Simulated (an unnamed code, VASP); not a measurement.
## C21O in VASP and in the unnamed code

```
CELL_PARAMETERS angstrom
5.03042 0.00000 0.00000
0.00000 3.55705 0.00000
0.00000 0.00000 23.42514
ATOMIC_POSITIONS crystal
C 0.25000 0.00000 0.17076
C 0.75000 0.00000 0.17076
C 0.00000 0.25000 0.17076
C 0.50000 0.25000 0.17076
C 0.00000 0.50000 0.22444
C 0.50000 0.50000 0.22444
C 0.25000 0.75000 0.22444
C 0.75000 0.75000 0.22444
C 0.25000 0.00238 0.27799
C 0.75000 0.00238 0.27799
C 0.00000 0.24762 0.27799
C 0.50000 0.24762 0.27799
C 0.00000 0.50947 0.33316
C 0.50000 0.50947 0.33316
C 0.25000 0.74053 0.33316
C 0.75000 0.74053 0.33316
C 0.25000 0.02867 0.37887
C 0.75000 0.02867 0.37887
C 0.00000 0.22133 0.37887
C 0.50000 0.22133 0.37887
C 0.37500 0.02867 0.57311
O 0.37500 0.02867 0.52402
```

Alike in both runs: task single point; functional PBE; dispersion D3(BJ); k mesh 5 × 8 × 1; occupations gaussian, width 0.05 eV; no spin polarisation.

|  | VASP | unnamed code |
| --- | --- | --- |
| version | VASP 6.6.1 | unnamed code |
| potentials or method | VASP PAW PBE potentials, release 64 (C, O) | scalar-relativistic, plane waves, PAW |
| plane-wave cutoff (eV) | 520 | 420 |
| valence electrons in the cell | 90 | 90 |

```csv
,VASP,unnamed code,unnamed code less VASP
gap on the k mesh at the Fermi level (eV),none,none,-
rms of the force components (eV/Å),1.138,1.166,+0.0279
```

A gap of «none» marks a metal or a gap that the smearing closes.

Noted on VASP's run: the standard files for N, O and F lose accuracy on very short bonds.

How long it took:

- unnamed code: 73 s of wall time on 2 threads of an Arm Neoverse N1, started by `dft run input.yaml --threads 2 --pin off --max-ram 6144MiB --backend cpu --events-out ev --progress --plain --runs-dir out`.

Each time is that of a single run on a shared host, so it is rough. A time includes anything else that the run computed. The unnamed code was a development build. These times show the scale of the cost.
